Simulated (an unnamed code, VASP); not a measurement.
## SiC: VASP beside the unnamed code

```
Si C
1.0
     1.53760   -2.66320    0.00000
     0.00000    0.00000   -5.04817
     9.53310    4.79375    0.00000
Si C
8 8
Direct
  0.33333 0.99540 0.83333
  0.98333 0.99540 0.08333
  0.43333 0.99540 0.33333
  0.88333 0.99540 0.58333
  0.81667 0.49540 0.91667
  0.46667 0.49540 0.16667
  0.91667 0.49540 0.41667
  0.36667 0.49540 0.66667
  0.33333 0.61960 0.83333
  0.98333 0.61960 0.08333
  0.43333 0.61960 0.33333
  0.88333 0.61960 0.58333
  0.81667 0.11960 0.91667
  0.46667 0.11960 0.16667
  0.91667 0.11960 0.41667
  0.36667 0.11960 0.66667
```

Alike in both runs: task single point; functional r2SCAN; k mesh 7 × 5 × 2; occupations gaussian, width 0.05 eV; no spin polarisation.

```csv
,VASP,unnamed code
version,VASP 6.6.1,unnamed code
potentials or method,"VASP PAW PBE potentials, release 64 (Si, C)","scalar-relativistic, plane waves, PAW"
plane-wave cutoff (eV),520,500
valence electrons in the cell,64,64
```

```tsv
	VASP	unnamed code	unnamed code less VASP
gap on the k mesh at the Fermi level (eV)	2.00	2.00	-0.001
least direct gap on the mesh (eV)	2.95	2.94	-0.006
pressure (GPa)	-0.8	-0.6	+0.20
traceless stress, the component that is largest in VASP (GPa)	7.48	7.43	-0.047
rms of the force components (eV/Å)	0.483	0.482	-0.0009
```

VASP's potentials were made for PBE, not for r2SCAN. Atom by atom the forces differ by 0.003 eV/Å (rms over components). With one functional, cell and mesh, what is left measures potentials, basis and numerics.

Time and hardware:

|  | VASP | unnamed code |
| --- | --- | --- |
| wall time | not given | 23 s |
| run on | 1 core | 2 threads |
| processor | Intel Xeon 8259CL | Arm Neoverse V2 |
| launch command | `mpirun -np 1 vasp_std > vasp.out` | `dft run input.yaml --threads 2 --pin off --max-ram 5120MiB --backend cpu --events-out ev --progress --plain --runs-dir out` |

Each time is that of a single run on a host shared with other jobs, which can slow it. A time includes anything else that the run computed. The unnamed code was a development build.
